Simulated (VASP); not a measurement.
# La8Ga8O25 (a cell with a defect) in VASP: single point with PBEsol

Aim: the single point of La8Ga8O25 (a cell with a defect) with PBEsol.

Program: VASP 6.6.1. These are calculated values, not measurements. Logs are shortened: lines on timing, memory, paths and dates and some standing lists are left out, and cuts for length are marked.

## Step 1: The cell of the first run

The cell holds a defect, 41 atoms: a = 7.729 Å, b = 7.729 Å, c = 7.729 Å, α = 90.00°, β = 90.00°, γ = 90.00°.

## Step 2: Single point, PBEsol

The input, INCAR:

```
PREC = Accurate
ENCUT = 520
EDIFF = 1E-6
ISMEAR = -1
SIGMA = 0.05
LREAL = Auto
LASPH = T
NELM = 200
ALGO = Normal
ISIF = 2
LWAVE = F
LCHARG = F
GGA = PS
ISYM = -1
NBANDS = 197
GGA_COMPAT = F
LMAXMIX = 6
```

The input, KPOINTS:

```
explicit points
1
Reciprocal
  0.25000000   0.25000000   0.25000000 1
```

The input, POSCAR:

```
La8Ga8O25
1.0
    7.7293080000      0.0000000000      0.0000000000
    0.0000000000      7.7293080000      0.0000000000
    0.0000000000      0.0000000000      7.7293080000
La Ga O
8 8 25
Direct
    0.9877620000      0.0034780000      0.9907870000
    0.9904230000      0.0007560000      0.4761250000
    0.0098010000      0.4954420000      0.0089610000
    0.0094010000      0.4915430000      0.5071340000
    0.4953200000      0.0133640000      0.9942980000
    0.4821160000      0.0168460000      0.4726150000
    0.5034130000      0.5069530000      0.0036180000
    0.5148590000      0.4967430000      0.4941900000
    0.2475850000      0.2537050000      0.2432000000
    0.2490370000      0.2505340000      0.7442370000
    0.2474900000      0.7496680000      0.2477140000
    0.2278670000      0.7501790000      0.7449670000
    0.7495110000      0.2531110000      0.2418410000
    0.7506030000      0.2506630000      0.7441000000
    0.7523600000      0.7514770000      0.2423430000
    0.7709960000      0.7493180000      0.7419850000
    0.2694770000      0.2913410000      0.9949210000
    0.2290870000      0.2099110000      0.4925820000
    0.2507620000      0.6999880000      0.0050450000
    0.2269940000      0.7953710000      0.4980000000
    0.7323130000      0.2157660000      0.9923550000
    0.7655390000      0.2836340000      0.4933950000
    0.7334780000      0.7932980000      0.9902190000
    0.8020020000      0.7141340000      0.4858560000
    0.9982590000      0.2201900000      0.2251900000
    0.0002830000      0.2956060000      0.7647980000
    0.9999610000      0.7907570000      0.2189590000
    0.0000760000      0.6922150000      0.7705590000
    0.4991060000      0.2799370000      0.2587350000
    0.4993980000      0.2039930000      0.7258690000
    0.5009560000      0.7195520000      0.2664890000
    0.4578940000      0.7647650000      0.8089140000
    0.2824770000      0.0026200000      0.2127000000
    0.2114400000      0.0015340000      0.7861650000
    0.2181850000      0.4994930000      0.2853470000
    0.2837470000      0.4979390000      0.6954860000
    0.7187210000      0.0029260000      0.2757910000
    0.8059020000      0.0010010000      0.7175650000
    0.7715220000      0.5009380000      0.2040810000
    0.7041310000      0.5009450000      0.7701740000
    0.5483690000      0.7760650000      0.6475470000
```

Potentials or basis: VASP PAW PBE potentials, release 64 (La, Ga_d, O).

On the command line:

```bash
> cat potpaw_PBE.64/La/POTCAR potpaw_PBE.64/Ga_d/POTCAR potpaw_PBE.64/O/POTCAR > POTCAR
> mpirun -np 1 vasp_std > vasp.out
```

OUTCAR:

```text
PREC = Accurate
   ENCUT = 520
   EDIFF = 1E-6
   ISMEAR = -1
   LREAL = Auto
   LASPH = T
   NELM = 200
   ISIF = 2
   GGA = PS
   ISYM = -1

 ion  position               nearest neighbor table
   1  0.988  0.003  0.991-  34 2.34  27 2.41  25 2.47  38 2.54  23 2.55  21 2.57  16 3.22  14 3.26
                            13 3.30  15 3.30  12 3.30
   2  0.990  0.001  0.476-  38 2.35  20 2.43  18 2.46  27 2.57  25 2.58  37 2.61  24 2.65  22 2.80
                            15 3.22  13 3.25  11 3.29  16 3.30
   3  0.010  0.495  0.009-  39 2.38  28 2.39  26 2.44  19 2.44  17 2.56  35 2.68  25 2.71  27 2.80
                             9 3.19  11 3.26  13 3.29  12 3.30
   4  0.009  0.492  0.507-  35 2.36  24 2.36  22 2.48  26 2.50  28 2.56  36 2.57  18 2.76  12 3.20
                            10 3.20  16 3.27  14 3.29
   5  0.495  0.013  0.994-  33 2.36  21 2.41  32 2.41  23 2.51  30 2.54  34 2.72  17 2.77  37 2.78
                            10 3.27   9 3.29
   6  0.482  0.017  0.473-  41 2.36  37 2.38  30 2.44  18 2.46  33 2.54  20 2.62  29 2.62  31 2.80
                             9 3.13  11 3.25  13 3.28
   7  0.503  0.507  0.004-  40 2.38  19 2.46  17 2.46  32 2.52  39 2.59  31 2.61  29 2.64  15 3.27
                            13 3.30
   8  0.515  0.497  0.494-  36 2.37  31 2.46  41 2.48  29 2.48  22 2.54  40 2.59  24 2.78  35 2.80
                            13 3.26  14 3.27
   9  0.248  0.254  0.243-  35 1.94  17 1.95  25 1.95  29 1.96  18 1.96  33 1.97   6 3.13   3 3.19
                             5 3.29
  10  0.249  0.251  0.744-  26 1.96  36 1.97  17 1.97  34 1.97  30 1.97  18 1.98   4 3.20   5 3.27

  11  0.247  0.750  0.248-  19 1.91  27 1.95  35 1.97  20 1.97  31 1.98  33 1.99   6 3.25   3 3.26
                             2 3.29
  12  0.228  0.750  0.745-  28 1.83  32 1.85  20 1.94  34 1.97  36 2.03  19 2.05   4 3.20   3 3.30
                             1 3.30
  13  0.750  0.253  0.242-  25 1.94  39 1.95  29 1.95  21 1.95  22 1.96  37 1.97   2 3.25   8 3.26
                             6 3.28   3 3.29   7 3.30   1 3.30
  14  0.751  0.251  0.744-  21 1.94  22 1.96  26 1.97  40 1.98  30 1.98  38 1.99   1 3.26   8 3.27
                             4 3.29
  15  0.752  0.751  0.242-  24 1.94  27 1.95  39 1.96  31 1.97  37 1.98  23 1.98   2 3.22   7 3.27
                             1 3.30
  16  0.771  0.749  0.742-  28 1.84  41 1.88  23 1.97  38 1.97  40 2.00  24 2.01   1 3.22   4 3.27
                             2 3.30
  17  0.269  0.291  0.995-   9 1.95  10 1.97   7 2.46   3 2.56   5 2.77
  18  0.229  0.210  0.493-   9 1.96  10 1.98   2 2.46   6 2.46   4 2.76
  19  0.251  0.700  0.005-  11 1.91  12 2.05   3 2.44   7 2.46
  20  0.227  0.795  0.498-  12 1.94  11 1.97   2 2.43   6 2.62
  21  0.732  0.216  0.992-  14 1.94  13 1.95   5 2.41   1 2.57
  22  0.766  0.284  0.493-  14 1.96  13 1.96   4 2.48   8 2.54   2 2.80
  23  0.733  0.793  0.990-  16 1.97  15 1.98   5 2.51   1 2.55
  24  0.802  0.714  0.486-  15 1.94  16 2.01   4 2.36   2 2.65   8 2.78
  25  0.998  0.220  0.225-  13 1.94   9 1.95   1 2.47   2 2.58   3 2.71
  26  0.000  0.296  0.765-  10 1.96  14 1.97   3 2.44   4 2.50
  27  1.000  0.791  0.219-  15 1.95  11 1.95   1 2.41   2 2.57   3 2.80
  28  0.000  0.692  0.771-  12 1.83  16 1.84   3 2.39   4 2.56
  29  0.499  0.280  0.259-  13 1.95   9 1.96   8 2.48   6 2.62   7 2.64
  30  0.499  0.204  0.726-  10 1.97  14 1.98   6 2.44   5 2.54
  31  0.501  0.720  0.266-  15 1.97  11 1.98   8 2.46   7 2.61   6 2.80
  32  0.458  0.765  0.809-  41 1.43  12 1.85   5 2.41   7 2.52
  33  0.282  0.003  0.213-   9 1.97  11 1.99   5 2.36   6 2.54
  34  0.211  0.002  0.786-  12 1.97  10 1.97   1 2.34   5 2.72
  35  0.218  0.499  0.285-   9 1.94  11 1.97   4 2.36   3 2.68   8 2.80
  36  0.284  0.498  0.695-  10 1.97  12 2.03   8 2.37   4 2.57
  37  0.719  0.003  0.276-  13 1.97  15 1.98   6 2.38   2 2.61   5 2.78
  38  0.806  0.001  0.718-  16 1.97  14 1.99   2 2.35   1 2.54
  39  0.772  0.501  0.204-  13 1.95  15 1.96   3 2.38   7 2.59
  40  0.704  0.501  0.770-  14 1.98  16 2.00   7 2.38   8 2.59
  41  0.548  0.776  0.648-  32 1.43  16 1.88   6 2.36   8 2.48

IMPORTANT INFORMATION: All symmetrisations will be switched off!
NOSYMM: (Re-)initialisation of all symmetry stuff for point group C_1.

----------------------------------------------------------------------------------------

                                     Primitive cell

  volume of cell :     461.7659

  direct lattice vectors                    reciprocal lattice vectors
     7.729308000  0.000000000  0.000000000     0.129377688  0.000000000  0.000000000
     0.000000000  7.729308000  0.000000000     0.000000000  0.129377688  0.000000000
     0.000000000  0.000000000  7.729308000     0.000000000  0.000000000  0.129377688

  length of vectors
     7.729308000  7.729308000  7.729308000     0.129377688  0.129377688  0.129377688

  position of ions in fractional coordinates (direct lattice)
     0.987762000  0.003478000  0.990787000
     0.990423000  0.000756000  0.476125000
     0.009801000  0.495442000  0.008961000
     0.009401000  0.491543000  0.507134000
     0.495320000  0.013364000  0.994298000
     0.482116000  0.016846000  0.472615000
[... 33 lines left out ...]
     0.704131000  0.500945000  0.770174000
     0.548369000  0.776065000  0.647547000

  ion indices of the primitive-cell ions
   primitive index   ion index
                 1           1
                 2           2
                 3           3
                 4           4
                 5           5
                 6           6
[... 33 lines left out ...]
                40          40
                41          41

----------------------------------------------------------------------------------------

 KPOINTS: explicit points

Read explicit list of k-points.

 Found      1 k-points:

 Following reciprocal coordinates:
            Coordinates               Weight
  0.250000  0.250000  0.250000      1.000000
   k-points           NKPTS =      1   k-points in BZ     NKDIM =      1   number of bands    NBANDS=    197
   number of dos      NEDOS =    301   number of ions     NIONS =     41
   total plane-waves  NPLWV = 216000
   dimension x,y,z NGX =    60 NGY =   60 NGZ =   60
   dimension x,y,z NGXF=   120 NGYF=  120 NGZF=  120
   ions per type =               8   8  25
   NGX,Y,Z   is equivalent  to a cutoff of  12.91, 12.91, 12.91 a.u.
   NGXF,Y,Z  is equivalent  to a cutoff of  25.81, 25.81, 25.81 a.u.
 SYSTEM =  unknown system
   PREC   = accura    normal or accurate (medium, high low for compatibility)
   ISTART =      0    job   : 0-new  1-cont  2-samecut
   ICHARG =      2    charge: 1-file 2-atom 10-const
   ISPIN  =      1    spin polarized calculation?
   LNONCOLLINEAR =      F non collinear calculations
   LSORBIT =      F    spin-orbit coupling
   LASPH  =      T    aspherical Exc in radial PAW
   ENCUT  =  520.0 eV  38.22 Ry    6.18 a.u.  14.37 14.37 14.37*2*pi/ulx,y,z
   NELM   =    200;   NELMIN=  2; NELMDL= -5     # of ELM steps
   EDIFF  = 0.1E-05   stopping-criterion for ELM
   LREAL  =      T    real-space projection
   EDIFFG = 0.1E-04   stopping-criterion for IOM
   NSW    =      0    number of steps for IOM
   IBRION =     -1    ionic relax: 0-MD 1-quasi-New 2-CG
   NFREE  =      0    steps in history (QN), initial steepest desc. (CG)
   ISIF   =      2    stress and relaxation
   ISYM   =     -1    0-nonsym 1-usesym 2-fastsym
   POTIM  = 0.5000    time-step for ionic-motion
   TEBEG  =    0.0;   TEEND  =   0.0 temperature during run
   PSTRESS=    0.0 pullay stress
   NELECT =     342.0000    total number of electrons
   NUPDOWN=      -1.0000    fix difference up-down
   EMIN   =  10.00;   EMAX   =-10.00  energy-range for DOS
   EFERMI =   0.00;   METHOD = LEGACY
   ISMEAR =    -1;   SIGMA  =   0.05  broadening in eV -4-tet -1-fermi 0-gaus
   EFERMI_NEDOS =   21; number of points for ismear=-14 and -15
   IALGO  =     38    algorithm
   IMIX   =      4    mixing-type and parameters
     AMIX     =   0.40;   BMIX     =  1.00
     AMIX_MAG =   1.60;   BMIX_MAG =  1.00
  volume/ion in A,a.u.               =      11.26        76.00
  Fermi-wavevector in a.u.,A,eV,Ry     =   1.481186  2.799036 29.849983  2.193912
  Thomas-Fermi vector in A             =   2.595127
   LORBIT       =      0    0 simple, 1 ext, 2 COOP (PROOUT), +10 PAW based schemes
   GGA     = PS    functional components
   LHFCALC =     F    Hartree Fock is set to
   AEXX    =    0.0000 exact exchange contribution
   IVDW    =     0    specifies the selected vdW correction
   LEPSILON=     F    determine dielectric tensor
   LRPA    =     F    only Hartree local field effects (RPA)
 non-spin polarized calculation
  energy-cutoff  :      520.00
  volume of cell :      461.77
 maximum number of plane-waves:     12452
 NGX is ok and might be reduce to    60

 number of electron     342.0000051 magnetization

 Free energy of the ion-electron system (eV)
  ---------------------------------------------------
  ext. energy  EPLUGINS =         0.00000000
  ---------------------------------------------------
  free energy    TOTEN  =      -308.51157127 eV

  energy without entropy =     -308.51157127  energy(sigma->0) =     -308.51157127

 E-fermi :   8.2271     XC(G=0): -12.2467

 val. band max:        6.9455920329   @ k =   0.2500   0.2500   0.2500
 cond. band min:      11.4015473002   @ k =   0.2500   0.2500   0.2500
 fundamental gap:      4.4559552673
 Fermi energy:         8.2271320916

 k-point     1 :       0.2500    0.2500    0.2500
  band No.  band energies     occupation
      1     -22.8951      2.00000
      2     -22.8324      2.00000
      3     -22.7914      2.00000
      4     -22.7727      2.00000
      5     -22.7378      2.00000
      6     -22.7100      2.00000
[... 175 lines left out ...]
    182      12.0637      0.00000
    183      12.0762      0.00000
 [bands above 183 left out]

------------------------ aborting loop because EDIFF is reached ----------------------------------------

  FORCE on cell =-STRESS in cart. coord.  units (eV):
  Direction    XX          YY          ZZ          XY          YZ          ZX
  --------------------------------------------------------------------------------------
  -------------------------------------------------------------------------------------
  Total       29.3761132     17.9578308     22.7935499     -2.4606946     -1.8823983     -7.8020984
  in kB      101.9255527     62.3078288     79.0862001     -8.5378094     -6.5313095    -27.0707424
  external PRESSURE =      81.1065272 kB  Pullay stress =       0.0000000 kB

 VOLUME and BASIS-vectors are now :
 -----------------------------------------------------------------------------
  energy-cutoff  :      520.00
  volume of cell :      461.77
      direct lattice vectors                 reciprocal lattice vectors
     7.729308000  0.000000000  0.000000000     0.129377688  0.000000000  0.000000000
     0.000000000  7.729308000  0.000000000     0.000000000  0.129377688  0.000000000
     0.000000000  0.000000000  7.729308000     0.000000000  0.000000000  0.129377688

 POSITION                                       TOTAL-FORCE (eV/Angst)
 -----------------------------------------------------------------------------------
      7.63472      0.02688      7.65810         0.002673     -0.005748     -0.008236
      7.65528      0.00584      3.68012         0.000983     -0.004233      0.001539
      0.07575      3.82942      0.06926        -0.000696      0.004290     -0.007635
      0.07266      3.79929      3.91979        -0.005786      0.001024      0.006864
      3.82848      0.10329      7.68524        -0.001153     -0.006907     -0.009074
      3.72642      0.13021      3.65299         0.005611     -0.009959      0.010090
[... 33 lines left out ...]
      5.44245      3.87196      5.95291        -0.020825     -0.001837      0.009453
      4.23851      5.99845      5.00509         0.113395      0.024305     -0.230350
 -----------------------------------------------------------------------------------
    total drift:                                0.003750      0.006675     -0.000150

  FREE ENERGIE OF THE ION-ELECTRON SYSTEM (eV)
  ---------------------------------------------------
  free  energy   TOTEN  =      -308.5115712696 eV

  energy  without entropy=     -308.5115712696  energy(sigma->0) =     -308.51157127
```

Wall time 5.3 min (1 thread of Intel Xeon Platinum 8488C (Sapphire Rapids), shared host); peak memory 0.53 GiB.

What came out:

| Property | Result |
| --- | --- |
| Free energy | -308.5116 eV |
| Pressure | 8.1 GPa |
| Largest force | 0.272 eV/Å |
| Band gap on the k mesh | 4.46 eV |

Forces in eV/Å, atoms in the order of the input:
```
La   0.003 -0.006 -0.008
La   0.001 -0.004  0.002
La  -0.001  0.004 -0.008
La  -0.006  0.001  0.007
La  -0.001 -0.007 -0.009
La   0.006 -0.010  0.010
La   0.000  0.005 -0.006
La   0.003  0.004  0.001
Ga  -0.005  0.003 -0.006
Ga  -0.002 -0.003  0.008
Ga   0.003  0.000  0.006
Ga  -0.017 -0.008  0.000
Ga   0.006  0.006  0.003
Ga  -0.004  0.003  0.003
Ga  -0.008 -0.003 -0.001
Ga   0.024 -0.002  0.007
O    0.003  0.013 -0.004
O   -0.001 -0.011  0.001
O    0.003 -0.016  0.004
O   -0.008  0.022 -0.011
O   -0.005 -0.013  0.006
O    0.008  0.012 -0.001
O   -0.004  0.021  0.001
O    0.013 -0.011 -0.009
O    0.000 -0.015 -0.004
O   -0.003  0.011  0.003
O   -0.002  0.014 -0.009
O    0.003 -0.005  0.001
O   -0.002  0.009  0.001
O    0.002 -0.022 -0.011
O   -0.003 -0.007  0.008
O   -0.123 -0.006  0.243
O    0.010  0.001 -0.008
O   -0.009  0.004  0.017
O   -0.012 -0.001  0.015
O    0.009  0.000 -0.018
O   -0.010 -0.007  0.010
O    0.027  0.003 -0.007
O    0.006 -0.003 -0.018
O   -0.021 -0.002  0.009
O    0.113  0.024 -0.230
```

Levels at points of the mesh, in eV from the valence-band top:
```
           k point  band 169  band 170  band 171  band 172  band 173  band 174
(0.25, 0.25, 0.25)     -0.13     -0.07      0.00      4.46      4.75      4.79
```

Caveat: the PAW data sets were made with another functional, which shifts forces and pressure a little; spin-orbit coupling is left out, which moves the levels of the heavy elements.
